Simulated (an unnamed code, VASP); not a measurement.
# One calculation of MgO, two programs

```
Mg O
1.0
     0.00000    2.12668    2.12668
     2.12668    0.00000    2.12668
     2.12668    2.12668    0.00000
Mg O
1 1
Direct
  0.00000 0.00000 0.00000
  0.50000 0.50000 0.50000
```

Alike in both runs: functional PBE; k mesh 8 × 8 × 8; occupations gaussian, width 0.1 eV; no spin polarisation.

The unnamed code relaxed the structure, and its values are those at the end. VASP's run is a single point on that final structure, the one shown.

|  | VASP | unnamed code |
| --- | --- | --- |
| version | VASP 6.6.1 | unnamed code |
| potentials or method | VASP PAW PBE potentials, release 64 (Mg_sv, O) | scalar-relativistic, plane waves, PAW |
| plane-wave cutoff (eV) | 840 | 420 |
| valence electrons in the cell | 16 | 16 |

The unnamed code gave:

```
gap on the k mesh at the Fermi level (eV) : 4.46
least direct gap on the mesh (eV)         : 4.46
pressure (GPa)                            : 0.0
```

Problem. Which values does VASP return?

Solution. gap on the k mesh at the Fermi level (eV): 4.46; least direct gap on the mesh (eV): 4.46; pressure (GPa): 0.1.

How long it took:

|  | unnamed code | VASP |
| --- | --- | --- |
| wall time | 4.9 s | not given |
| run on | 1 thread | 1 core |
| processor | Arm Neoverse V1 | AMD EPYC 7R43 (Zen 3) |
| launch command | `dft run input.yaml --threads 1 --pin off --max-ram 2560MiB --backend cpu --events-out ev --progress --plain --runs-dir out` | `mpirun -np 1 vasp_std > vasp.out` |

Each run was timed once on a host shared with other jobs, which can slow it. The unnamed code's time covers its whole relaxation, of 6 steps. The unnamed code was a development build. These times show the scale of the cost.
